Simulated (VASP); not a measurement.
TiO2, 12 atoms in the cell. It takes space group Imma (No. 74, orthorhombic). The conventional cell has a = 3.771 Å, b = 3.771 Å, c = 19.093 Å, α = 90.00°, β = 90.00°, γ = 90.00°. Within 2.6 Å of Ti (site symmetry mm2) lie 5 O at 1.93 to 1.98 Å. Ti (site symmetry mm2) has 6 O at 1.93 to 1.98 Å within 2.6 Å. O (site symmetry mm2) has 3 Ti at 1.93 to 1.98 Å and 2 O at 2.46 Å within 2.6 Å. Within 2.6 Å of O (site symmetry mm2) lie 2 Ti at 1.93 Å and 2 O at 2.46 Å. O (site symmetry mm2) has 3 Ti at 1.93 to 1.98 Å and 2 O at 2.46 Å within 2.6 Å. Within 2.6 Å of O (site symmetry mm2) lie 3 Ti at 1.93 to 1.98 Å and 2 O at 2.46 Å.  This cell differs from its parent crystal: the part above a cut slid along it.

- Program: VASP 6.6.1
- Task: single point
- Functional: PBEsol
- Potentials or basis: VASP PAW PBE potentials, release 64 (Ti_sv, O)
- Cutoff: 520 eV
- k mesh: 7 × 7 × 3
- Occupations: gaussian, width 0.05 eV
- Spin: no spin polarisation
- Dipole correction: no
- Further INCAR settings: ALGO = Normal; EDIFF = 1e-06; NBANDS = 60; ISYM = 0

Potentials or basis: VASP PAW PBE potentials, release 64 (Ti_sv, O).

Run with:

```bash
$ cat potpaw_PBE.64/Ti_sv/POTCAR potpaw_PBE.64/O/POTCAR > POTCAR
$ mpirun -np 1 vasp_std > vasp.out
```

Hardware: 1 thread of Intel(R) Xeon(R) 6975P-C (Granite Rapids), on a shared host.

Task: How long does it take, and how much memory?

Result: Wall time 6.6 min on 1 thread of Intel(R) Xeon(R) 6975P-C (Granite Rapids) (shared host), peak memory 0.52 GiB. Counts: scf iterations 20, k points 74.
